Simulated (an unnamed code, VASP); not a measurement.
# PbS in VASP and in the unnamed code

```
Pb S
1.0
     0.00000    2.98809    2.98809
     2.98809    0.00000    2.98809
     2.98809    2.98809    0.00000
Pb S
1 1
Direct
  0.50000 0.50000 0.50000
  0.00000 0.00000 0.00000
```

Alike in both runs: task relaxation of cell and atoms; functional LDA; k mesh 10 × 10 × 10; occupations gaussian, width 0.02 eV; no spin polarisation.

```csv
,VASP,unnamed code
version,VASP 6.6.1,unnamed code
potentials or method,"VASP PAW LDA potentials, release 64 (Pb_d, S), cutoff 500 eV","scalar-relativistic, plane waves, PAW"
valence electrons in the cell,20,20
```

```csv
,VASP,unnamed code,unnamed code less VASP
"gap on the k mesh at the Fermi level, each at its own relaxed structure (eV)",0.04,0.07,+0.030
relaxed volume (Å³/atom),25.00,24.98,-0.016
relaxed cell length with the largest relative difference (Å),4.135,4.134,-0.0009
```

LDA's correlation is that of Perdew and Zunger in VASP and of Perdew and Wang (1992) in the unnamed code.

Spin-orbit coupling is off throughout.

Cost of the runs:

- unnamed code: 6.1 s of wall time on 2 threads of an Arm Neoverse V1, started by `dft run input.yaml --threads 2 --pin off --max-ram 5120MiB --backend cpu --events-out ev --progress --plain --runs-dir out`.

Each run was timed once on a shared host, so it is rough. The unnamed code's time covers its whole relaxation, of 5 steps. The unnamed code was a development build. These times show the scale of the cost.
